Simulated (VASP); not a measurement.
## AlCo: single point with PBE

AlCo, a slab with vacuum:

```
Co Al
1.0
     2.85282    0.00000    0.00000
     0.00000    4.03450    0.00000
     0.00000    0.00000   18.01720
Co Al
2 2
Direct
  0.75000 0.00000 0.44402
  0.75000 0.50000 0.55598
  0.25000 0.50000 0.44402
  0.25000 0.00000 0.55598
```

```json
{
  "Program": "VASP 6.6.1",
  "Task": "single point",
  "Functional": "PBE",
  "Potentials or basis": "VASP PAW PBE potentials, release 64 (Co, Al)",
  "Cutoff": "520 eV",
  "k mesh": "13 × 9 × 1",
  "Occupations": "fermi-dirac, width 0.1 eV",
  "Spin": "no spin polarisation",
  "Dipole correction": "yes",
  "Further INCAR settings": "ALGO = Normal; EDIFF = 1e-06; NBANDS = 20"
}
```

```
Largest force          : 0.278 eV/Å
Band gap on the k mesh : zero (bands 12 and 13 overlap by 0.34 eV)
```

Forces in eV/Å, atoms in the order of the input:
```
Co   0.000  0.000  0.278
Co   0.000  0.000 -0.278
Al   0.000  0.000 -0.177
Al   0.000  0.000  0.177
```

Levels at points of the mesh, in eV from the Fermi level:
| k point | band 9 | band 10 | band 11 | band 12 | band 13 | band 14 | band 15 | band 16 |
| --- | --- | --- | --- | --- | --- | --- | --- | --- |
| (0.00, 0.00, 0.00) | -0.59 | -0.45 | -0.39 | -0.39 | -0.21 | 0.16 | 3.48 | 3.73 |

It took 5.4 min on 1 thread of Intel Xeon 8259CL, with other jobs on the host, peak memory 0.38 GiB.

Caveat: the run has no spin polarisation. Spin polarisation is off, so any magnetic state and its effect on volume and gap are missing.
